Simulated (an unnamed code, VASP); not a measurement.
**Fe2O3 in VASP and in the unnamed code**

```
Fe O
1.0
     2.38650    1.37785    4.43454
    -2.38650    1.37785    4.43454
     0.00000   -2.75570    4.43454
Fe O
4 6
Direct
  0.34545 0.34545 0.34545
  0.15455 0.15455 0.15455
  0.65455 0.65455 0.65455
  0.84545 0.84545 0.84545
  0.56322 0.93678 0.25000
  0.25000 0.56322 0.93678
  0.93678 0.25000 0.56322
  0.43678 0.06322 0.75000
  0.75000 0.43678 0.06322
  0.06322 0.75000 0.43678
```

Alike in both runs: task electric field gradients; functional PBE; k mesh 6 × 6 × 6; occupations gaussian, width 0.05 eV; collinear spin.

|  | VASP | unnamed code |
| --- | --- | --- |
| version | VASP 6.6.1 | unnamed code |
| potentials or method | VASP PAW PBE potentials, release 64 (Fe, O) | scalar-relativistic, plane waves, PAW |
| plane-wave cutoff (eV) | 520 | 420 |
| valence electrons in the cell | 68 | 100 |

The unnamed code gave:

| Item | Value |
| --- | --- |
| gap on the k mesh at the Fermi level (eV) | none |
| pressure (GPa) | 0.0 |
| rms of the force components (eV/Å) | 0.000 |
| net moment per atom (μB) | 0.40 |
| size of the moment on the site where the two differ most (μB) | 0.86 |
| size of Vzz on the site where it differs most (V/Å²) | 44.9 |

Problem. Estimate VASP's values.

Solution. gap on the k mesh at the Fermi level (eV): none; pressure (GPa): 1.6; rms of the force components (eV/Å): 0.018; net moment per atom (μB): 0.40; size of the moment on the site where the two differ most (μB): 0.94; size of Vzz on the site where it differs most (V/Å²): 44.0.

Site moments also hang on the region over which each program counts them. Atom by atom the forces differ by 0.019 eV/Å (rms over components). A gap of «none» marks a metal or a gap that the smearing closes. VASP's potentials hold 68 valence electrons a cell and the unnamed code's 100, so a difference there can come from the potentials and not from the codes. The unnamed code's warnings: stability check not made.

Run times:

- unnamed code: 5.4 s of wall time on 2 threads of an Intel Xeon 6975P-C (Granite Rapids), started by `dft run input.yaml --threads 2 --pin off --max-ram 5120MiB --backend cpu --events-out ev --progress --plain --runs-dir out`.

Each time is that of a single run on a host shared with other jobs, which can slow it. A run may also have computed things that aren't shown. The unnamed code was a development build. These times show the scale of the cost.
